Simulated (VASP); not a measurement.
Crystal: ZrH5.

```
Zr H
1.0
     3.64307    0.00000    0.00000
     0.00000    3.64307    0.00000
     0.00000    0.00000    4.67189
Zr H
1 5
Cartesian
  1.8215 1.8215 0.0000
  0.5565 0.0000 3.1938
  3.0866 0.0000 3.1938
  0.0000 3.0866 1.4781
  0.0000 0.5565 1.4781
  0.0000 0.0000 2.3359
```

The cell was generated, and may not be a known phase.

```yaml
Program: VASP 6.6.1
Task: relaxation of cell and atoms
Functional: PBE
Potentials_or_basis: VASP PAW PBE potentials, release 64 (Zr_sv, H)
Cutoff: 500 eV
k_mesh: 5 × 5 × 4
Occupations: gaussian, width 0.2 eV
Spin: no spin polarisation
```

At the start: pressure -8.7 GPa; volume 10.33 Å³/atom.

Task: Where does the relaxation end?

Result: Over 22 steps the energy falls by 605.5 meV/atom and the volume is 6.70 Å³/atom (-35.1 %); space group P-4m2 (No. 115, to 0.1 Å) before and after.

Step by step:
```tsv
step	energy change (eV)	largest force (eV/Å)	pressure (GPa)	volume (Å³)
1	0.0000	1.6549	-8.71	62.01
2	-0.8110	1.2472	-9.48	57.07
3	-2.1194	1.0038	1.84	43.56
4	-2.1139	0.9484	5.15	42.28
5	-2.1213	0.9737	3.62	42.84
6	-2.4553	0.7114	3.45	43.05
7	-2.6405	0.7356	8.29	43.63
8	-2.7335	0.3948	5.60	43.43
9	-2.9752	0.1975	-3.69	47.18
10	-2.9901	0.1315	-6.18	48.49
11	-3.2742	0.1883	-5.17	45.82
12	-2.8545	0.6196	10.68	36.69
13	-3.3911	0.3159	-2.80	43.64
14	-3.4174	0.3913	-0.98	42.15
15	-3.5089	0.3857	-0.49	41.14
16	-3.5412	0.4448	3.98	38.15
17	-3.5942	0.2360	0.84	39.85
18	-3.6035	0.1502	2.02	39.08
19	-3.6055	0.1532	1.62	39.32
20	-3.6181	0.1560	-1.63	40.64
21	-3.6192	0.1418	-0.95	40.35
22	-3.6330	0.0629	-0.01	40.21
```

Final structure:
```
CELL_PARAMETERS angstrom
3.47970 0.00000 0.00000
0.00000 3.47970 0.00000
0.00000 0.00000 3.32123
ATOMIC_POSITIONS crystal
Zr 0.50000 0.50000 0.00000
H 0.27579 0.00000 0.74838
H 0.72421 0.00000 0.74838
H 0.00000 0.72421 0.25161
H 0.00000 0.27579 0.25161
H 0.00000 0.00000 0.50000
```

Caveat: the volume moved by over 15 % at a fixed basis, so the end points are rough; an odd number of electrons without spin polarisation forces a metal; a magnetic or distorted state may lie lower; the relaxation stopped at a loose force limit of 0.08 eV/Å, so its end isn't a converged minimum.

Run time: the PBE cell relaxation behind this (6 atoms in its input) took 4.8 min (wall time) on one MPI rank of Intel Xeon (Emerald Rapids). Launch command: `mpirun -np 1 vasp_std > vasp.out`. The host was shared with other jobs.
